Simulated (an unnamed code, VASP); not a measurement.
**Ti: VASP beside the unnamed code**

```xyz
2
Lattice="-1.6410 1.6410 1.6410 1.6410 -1.6410 1.6410 3.2820 3.2820 0.0000" Properties=species:S:1:pos:R:3 pbc="T T T"
Ti    0.0354    0.0354    0.0000
Ti    1.6056    1.6056    1.6410
```

Change from the starting cell: mode 5 (139.9 1/cm) frozen in, largest displacement +0.050 Å.

Alike in both runs: task single point; functional r2SCAN; k mesh 18 × 18 × 10; occupations gaussian, width 0.15 eV; no spin polarisation.

|  | VASP | unnamed code |
| --- | --- | --- |
| version | VASP 6.6.1 | unnamed code |
| potentials or method | VASP PAW PBE potentials, release 64 (Ti_sv) | scalar-relativistic, plane waves, PAW |
| plane-wave cutoff (eV) | 520 | 500 |
| valence electrons in the cell | 24 | 24 |

The unnamed code gave:

- gap on the k mesh at the Fermi level (eV): none
- pressure (GPa): -2.6
- traceless stress, the component that is largest in VASP (GPa): 0.56
- rms of the force components (eV/Å): 0.099

**Question.** What did VASP give for the same quantities?

**Answer.** gap on the k mesh at the Fermi level (eV): none; pressure (GPa): -2.2; traceless stress, the component that is largest in VASP (GPa): 0.57; rms of the force components (eV/Å): 0.108.

VASP's potentials were made for PBE, not for r2SCAN. Atom by atom the forces differ by 0.009 eV/Å (rms over components). A gap of «none» marks a metal or a gap that the smearing closes.

Cost of the runs:

|  | VASP | unnamed code |
| --- | --- | --- |
| wall time | not given | 19 s |
| run on | 1 core | 2 threads |
| processor | virtual AMD Turin | Arm Neoverse V1 |
| launch command | `mpirun -np 1 vasp_std > vasp.out` | `dft run input.yaml --threads 2 --pin off --max-ram 5120MiB --backend cpu --events-out ev --progress --plain --runs-dir out` |

Each run was timed once on a host shared with other jobs, which can slow it. A time includes anything else that the run computed. The unnamed code was a development build.
